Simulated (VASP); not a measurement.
# Ru (P-1) in VASP: relaxation of cell and atoms with PBEsol+U

Aim: the relaxation of cell and atoms of Ru with PBEsol+U.

Program: VASP 6.6.1. These are calculated values, not measurements. Logs are shortened: lines on timing, memory, paths and dates and some standing lists are left out, and cuts for length are marked.

**1. The cell of the first run**

The typed cell holds 2 atoms: a = 2.706 Å, b = 2.706 Å, c = 4.282 Å, α = 90.00°, β = 90.00°, γ = 120.00°.

**2. Relaxation of cell and atoms, PBEsol+U**

The input, INCAR:

```
  PREC = Accurate
  ENCUT = 560
  EDIFF = 1E-7
  ISMEAR = -1
  SIGMA = 0.05
  LREAL = F
  LASPH = T
  NELM = 200
  ALGO = Normal
  ISIF = 3
  LWAVE = F
  LCHARG = F
  LMAXMIX = 4
  LDAU = T
  LDAUTYPE = 2
  LDAUL = 2
  LDAUU = 6
  LDAUJ = 0
  LDAUPRINT = 1
  GGA = PS
  IBRION = 2
  NSW = 100
  EDIFFG = -0.1
  GGA_COMPAT = F
  NELMIN = 4
```

The input, KPOINTS:

```
regular mesh
0
Gamma
  9 9 5
```

The input, POSCAR:

```
Ru
1.0
    2.7058000000      0.0000000000      0.0000000000
   -1.3529000000      2.3432915376      0.0000000000
    0.0000000000      0.0000000000      4.2819000000
Ru
2
Direct
    0.3272430433      0.6845396667      0.2590884200
    0.6885344967      0.3497413733      0.7520475800
```

Potentials or basis: VASP PAW PBE potentials, release 64 (Ru_sv).

The run is started by

```sh
$ cat potpaw_PBE.64/Ru_sv/POTCAR > POTCAR
$ mpirun -np 1 vasp_std > vasp.out
```

OUTCAR:

```text
PREC = Accurate
   ENCUT = 560
   EDIFF = 1E-7
   ISMEAR = -1
   LREAL = F
   LASPH = T
   NELM = 200
   ISIF = 3
   GGA = PS
   IBRION = 2
   NSW = 100
   EDIFFG = -0.1
   NELMIN = 4

 ion  position               nearest neighbor table
   1  0.327  0.685  0.259-   2 2.59   2 2.63   2 2.64   2 2.67   2 2.67   2 2.72
   2  0.689  0.350  0.752-   1 2.59   1 2.63   1 2.64   1 2.67   1 2.67   1 2.72

  LATTYP: Found a hexagonal cell.
 ALAT       =     2.7058000000
 C/A-ratio  =     1.5824894671

  Lattice vectors:

 A1 = (   2.7058000000,   0.0000000000,   0.0000000000)
 A2 = (  -1.3529000000,   2.3432915376,   0.0000000000)
 A3 = (   0.0000000000,   0.0000000000,   4.2819000000)

Analysis of symmetry for initial positions (statically):
=====================================================================
 Subroutine PRICEL returns:
 Original cell was already a primitive cell.

 Routine SETGRP: Setting up the symmetry group for a
 hexagonal supercell.

 Subroutine GETGRP returns: Found  2 space group operations
 (whereof  1 operations were pure point group operations)
 out of a pool of 24 trial point group operations.

The static configuration has the point symmetry C_1 .
 The point group associated with its full space group is S_2 .

Analysis of symmetry for dynamics (positions and initial velocities):
=====================================================================
 Subroutine PRICEL returns:
 Original cell was already a primitive cell.

 Routine SETGRP: Setting up the symmetry group for a
 hexagonal supercell.

 Subroutine GETGRP returns: Found  2 space group operations
 (whereof  1 operations were pure point group operations)
 out of a pool of 24 trial point group operations.

The dynamic configuration has the point symmetry C_1 .
 The point group associated with its full space group is S_2 .

 Subroutine INISYM returns: Found  2 space group operations
 (whereof  1 operations are pure point group operations),
 and found     1 'primitive' translations

----------------------------------------------------------------------------------------

                                     Primitive cell

  volume of cell :      27.1493

  direct lattice vectors                    reciprocal lattice vectors
     2.705800000  0.000000000  0.000000000     0.369576465  0.213375072  0.000000000
    -1.352900000  2.343291538  0.000000000     0.000000000  0.426750144  0.000000000
     0.000000000  0.000000000  4.281900000     0.000000000  0.000000000  0.233541185

  length of vectors
     2.705800000  2.705800000  4.281900000     0.426750144  0.426750144  0.233541185

  position of ions in fractional coordinates (direct lattice)
     0.327243043  0.684539667  0.259088420
     0.688534497  0.349741373  0.752047580

  ion indices of the primitive-cell ions
   primitive index   ion index
                 1           1
                 2           2

----------------------------------------------------------------------------------------

 KPOINTS: regular mesh

Automatic generation of k-mesh.
 Grid dimensions read from file:
 generate k-points for:    9    9    5

 Generating k-lattice:

[... 101 lines left out ...]
 NGX is ok and might be reduce to    24

--------------------------------------- Ionic step        1  -------------------------------------------

 number of electron      31.9999999 magnetization

 Free energy of the ion-electron system (eV)
  ---------------------------------------------------
  ext. energy  EPLUGINS =         0.00000000
  ---------------------------------------------------
  free energy    TOTEN  =        -5.51227010 eV

  energy without entropy =       -5.50193513  energy(sigma->0) =       -5.50710261

------------------------ aborting loop because EDIFF is reached ----------------------------------------

  FORCE on cell =-STRESS in cart. coord.  units (eV):
  Direction    XX          YY          ZZ          XY          YZ          ZX
  --------------------------------------------------------------------------------------
  -------------------------------------------------------------------------------------
  Total       -1.4027144     -1.3410491     -1.4865053      0.3924787     -0.0088886     -0.0381656
  in kB      -82.7792133    -79.1401230    -87.7240168     23.1615804     -0.5245498     -2.2522910
  external PRESSURE =     -83.2144510 kB  Pullay stress =       0.0000000 kB
[... 197 lines left out ...]
  FREE ENERGIE OF THE ION-ELECTRON SYSTEM (eV)
  ---------------------------------------------------
  free  energy   TOTEN  =        -5.5526196777 eV

  energy  without entropy=       -5.5421060353  energy(sigma->0) =       -5.54736286

atom =   1  type =  1  l = 2

 onsite density matrix

spin component  1

  0.5356 -0.0000  0.0004 -0.0005  0.0020
 -0.0000  0.5516 -0.0000  0.0023 -0.0004
  0.0004 -0.0000  0.5210 -0.0000 -0.0000
 -0.0005  0.0023 -0.0000  0.5508 -0.0000
  0.0020 -0.0004 -0.0000 -0.0000  0.5361

spin component  2

  0.5356 -0.0000  0.0004 -0.0005  0.0020
 -0.0000  0.5516 -0.0000  0.0023 -0.0004
  0.0004 -0.0000  0.5210 -0.0000 -0.0000
 -0.0005  0.0023 -0.0000  0.5508 -0.0000
  0.0020 -0.0004 -0.0000 -0.0000  0.5361

 occupancies and eigenvectors

  o =  0.5210  v = -0.0304  0.0002  0.9995 -0.0001  0.0070  0.0000  0.0000  0.0000  0.0000  0.0000      0.0000  0.0000  0.0000  0.0000  0.0000  0.0000  0.0000  0.0000  0.0000  0.0000
  o =  0.5210  v =  0.0000  0.0000  0.0000  0.0000  0.0000 -0.0304  0.0002  0.9995 -0.0001  0.0070      0.0000  0.0000  0.0000  0.0000  0.0000  0.0000  0.0000  0.0000  0.0000  0.0000
  o =  0.5338  v =  0.7516 -0.0174  0.0275  0.0207 -0.6585  0.0000  0.0000  0.0000  0.0000  0.0000      0.0000  0.0000  0.0000  0.0000  0.0000  0.0000  0.0000  0.0000  0.0000  0.0000
  o =  0.5338  v =  0.0000  0.0000  0.0000  0.0000  0.0000  0.7516 -0.0174  0.0275  0.0207 -0.6585      0.0000  0.0000  0.0000  0.0000  0.0000  0.0000  0.0000  0.0000  0.0000  0.0000
  o =  0.5378  v =  0.0000  0.0000  0.0000  0.0000  0.0000  0.6582  0.0231  0.0148  0.0216  0.7520      0.0000  0.0000  0.0000  0.0000  0.0000  0.0000  0.0000  0.0000  0.0000  0.0000
  o =  0.5378  v =  0.6582  0.0231  0.0148  0.0216  0.7520  0.0000  0.0000  0.0000  0.0000  0.0000      0.0000  0.0000  0.0000  0.0000  0.0000  0.0000  0.0000  0.0000  0.0000  0.0000
  o =  0.5489  v =  0.0213  0.6458  0.0005 -0.7630 -0.0166  0.0000  0.0000  0.0000  0.0000  0.0000      0.0000  0.0000  0.0000  0.0000  0.0000  0.0000  0.0000  0.0000  0.0000  0.0000
  o =  0.5489  v =  0.0000  0.0000  0.0000  0.0000  0.0000  0.0213  0.6458  0.0005 -0.7630 -0.0166      0.0000  0.0000  0.0000  0.0000  0.0000  0.0000  0.0000  0.0000  0.0000  0.0000
  o =  0.5535  v =  0.0000  0.0000  0.0000  0.0000  0.0000 -0.0209  0.7629 -0.0005  0.6457 -0.0237      0.0000  0.0000  0.0000  0.0000  0.0000  0.0000  0.0000  0.0000  0.0000  0.0000
  o =  0.5535  v = -0.0209  0.7629 -0.0005  0.6457 -0.0237  0.0000  0.0000  0.0000  0.0000  0.0000      0.0000  0.0000  0.0000  0.0000  0.0000  0.0000  0.0000  0.0000  0.0000  0.0000

atom =   2  type =  1  l = 2

 onsite density matrix

spin component  1

  0.5356 -0.0000  0.0004 -0.0005  0.0020
 -0.0000  0.5516 -0.0000  0.0023 -0.0004
  0.0004 -0.0000  0.5210 -0.0000 -0.0000
 -0.0005  0.0023 -0.0000  0.5508 -0.0000
  0.0020 -0.0004 -0.0000 -0.0000  0.5361

spin component  2

  0.5356 -0.0000  0.0004 -0.0005  0.0020
 -0.0000  0.5516 -0.0000  0.0023 -0.0004
  0.0004 -0.0000  0.5210 -0.0000 -0.0000
 -0.0005  0.0023 -0.0000  0.5508 -0.0000
  0.0020 -0.0004 -0.0000 -0.0000  0.5361

 occupancies and eigenvectors

  o =  0.5210  v = -0.0304  0.0002  0.9995 -0.0001  0.0070  0.0000  0.0000  0.0000  0.0000  0.0000      0.0000  0.0000  0.0000  0.0000  0.0000  0.0000  0.0000  0.0000  0.0000  0.0000
  o =  0.5210  v =  0.0000  0.0000  0.0000  0.0000  0.0000 -0.0304  0.0002  0.9995 -0.0001  0.0070      0.0000  0.0000  0.0000  0.0000  0.0000  0.0000  0.0000  0.0000  0.0000  0.0000
  o =  0.5338  v =  0.7516 -0.0174  0.0275  0.0207 -0.6585  0.0000  0.0000  0.0000  0.0000  0.0000      0.0000  0.0000  0.0000  0.0000  0.0000  0.0000  0.0000  0.0000  0.0000  0.0000
  o =  0.5338  v =  0.0000  0.0000  0.0000  0.0000  0.0000  0.7516 -0.0174  0.0275  0.0207 -0.6585      0.0000  0.0000  0.0000  0.0000  0.0000  0.0000  0.0000  0.0000  0.0000  0.0000
  o =  0.5378  v =  0.0000  0.0000  0.0000  0.0000  0.0000  0.6582  0.0231  0.0148  0.0216  0.7520      0.0000  0.0000  0.0000  0.0000  0.0000  0.0000  0.0000  0.0000  0.0000  0.0000
  o =  0.5378  v =  0.6582  0.0231  0.0148  0.0216  0.7520  0.0000  0.0000  0.0000  0.0000  0.0000      0.0000  0.0000  0.0000  0.0000  0.0000  0.0000  0.0000  0.0000  0.0000  0.0000
  o =  0.5489  v =  0.0213  0.6458  0.0005 -0.7630 -0.0166  0.0000  0.0000  0.0000  0.0000  0.0000      0.0000  0.0000  0.0000  0.0000  0.0000  0.0000  0.0000  0.0000  0.0000  0.0000
  o =  0.5489  v =  0.0000  0.0000  0.0000  0.0000  0.0000  0.0213  0.6458  0.0005 -0.7630 -0.0166      0.0000  0.0000  0.0000  0.0000  0.0000  0.0000  0.0000  0.0000  0.0000  0.0000
  o =  0.5535  v =  0.0000  0.0000  0.0000  0.0000  0.0000 -0.0209  0.7629 -0.0005  0.6457 -0.0237      0.0000  0.0000  0.0000  0.0000  0.0000  0.0000  0.0000  0.0000  0.0000  0.0000
  o =  0.5535  v = -0.0209  0.7629 -0.0005  0.6457 -0.0237  0.0000  0.0000  0.0000  0.0000  0.0000      0.0000  0.0000  0.0000  0.0000  0.0000  0.0000  0.0000  0.0000  0.0000  0.0000

--------------------------------------- Ionic step        7  -------------------------------------------

 number of electron      31.9999999 magnetization

 Free energy of the ion-electron system (eV)
  ---------------------------------------------------
  ext. energy  EPLUGINS =         0.00000000
  ---------------------------------------------------
  free energy    TOTEN  =        -5.55489874 eV

  energy without entropy =       -5.54339787  energy(sigma->0) =       -5.54914831

 E-fermi :  15.4862     XC(G=0): -14.5532

 val. band max:       15.4813724078   @ k =   0.1111   0.1111   0.4000
 cond. band min:      15.4899393066   @ k =   0.0000   0.0000   0.4000
 fundamental gap:      0.0085668988
 Fermi energy:        15.4862295657

 k-point     1 :       0.0000    0.0000    0.0000
  band No.  band energies     occupation
      1     -57.5235      2.00000
      2     -57.2935      2.00000
      3     -28.0776      2.00000
      4     -27.0716      2.00000
      5     -27.0675      2.00000
      6     -26.8879      2.00000
[... 541 lines left out ...]
     19      18.1967      0.00000
     20      24.6729      0.00000

 [... further k-points ...]
[... 5 lines left out ...]
  --------------------------------------------------------------------------------------
  -------------------------------------------------------------------------------------
  Total       -0.1790974     -0.1843805     -0.1194720      0.0017048     -0.0031923     -0.0061618
  in kB      -10.8262328    -11.1455929     -7.2219476      0.1030508     -0.1929681     -0.3724740
  external PRESSURE =      -9.7312578 kB  Pullay stress =       0.0000000 kB
[... 17 lines left out ...]
  FREE ENERGIE OF THE ION-ELECTRON SYSTEM (eV)
  ---------------------------------------------------
  free  energy   TOTEN  =        -5.5548987384 eV

  energy  without entropy=       -5.5433978724  energy(sigma->0) =       -5.54914831

 reached required accuracy - stopping structural energy minimisation
```

Wall time 6.5 min (1 thread of AMD EPYC 9R45 (Zen 5), shared host); peak memory 0.21 GiB.

Results:

```yaml
Free_energy: -5.5549 eV
Relaxed_volume: 13.25 Å³/atom
Relaxed_cell: a = 2.686 Å, b = 2.683 Å, c = 4.241 Å, α = 90.00°, β = 89.99°, γ = 119.85°
Space_group_after_relaxing_to_0.1_Å: P6_3/mmc (No. 194)
Energy_gained_by_relaxing: 21.3 meV/atom
Ionic_steps: 7
Pressure_after_relaxing: -1.0 GPa
Largest_force_after_relaxing: 0.080 eV/Å
Band_gap_on_the_k_mesh: zero (bands 16 and 17 overlap by 3.21 eV)
```

Forces in eV/Å, atoms in the order of the input:
```
Ru   0.066 -0.005  0.044
Ru  -0.066  0.005 -0.044
```

Stress tensor (GPa, compression positive):
```
-1.08  0.01 -0.04
 0.01 -1.11 -0.02
-0.04 -0.02 -0.72
```

Step by step:
```tsv
step	energy change (eV)	largest force (eV/Å)	pressure (GPa)	volume (Å³)
1	0.0000	0.6036	-8.32	27.15
2	0.1437	0.0792	31.87	24.47
3	-0.0286	0.5000	1.52	26.33
4	-0.0286	0.4956	1.86	26.31
5	-0.0400	0.0936	0.11	26.42
6	-0.0403	0.0946	0.32	26.41
7	-0.0426	0.0797	-0.97	26.50
```

Final structure:
```xyz
2
Lattice="2.6856 0.0044 0.0003 -1.3390 2.3248 0.0000 0.0004 0.0002 4.2413" Properties=species:S:1:pos:R:3 pbc="T T T"
Ru   -0.0069    1.5921    1.0823
Ru    1.3504    0.8170    3.2064
```

Levels at points of the mesh, in eV from the Fermi level:
| k point | band 12 | band 13 | band 14 | band 15 | band 16 | band 17 | band 18 | band 19 | band 20 |
| --- | --- | --- | --- | --- | --- | --- | --- | --- | --- |
| (0.00, 0.00, 0.00) | -2.75 | -2.52 | -2.11 | -2.06 | -1.70 | -1.57 | 1.02 | 1.10 | 1.34 |

Eigenvalues of the final occupation matrices:
```
    site  spin  trace               eigenvalues
site 1 d     1   2.70  0.52 0.53 0.54 0.55 0.55
site 1 d     2   2.70  0.52 0.53 0.54 0.55 0.55
site 2 d     1   2.70  0.52 0.53 0.54 0.55 0.55
site 2 d     2   2.70  0.52 0.53 0.54 0.55 0.55
```

Caveat: the PAW data sets were made with another functional, which shifts forces and pressure a little; U without spin polarisation on a metal has little footing; the U is typed as a test and isn't derived for this compound; the relaxation stopped at a loose force limit of 0.1 eV/Å, so its end isn't a converged minimum.
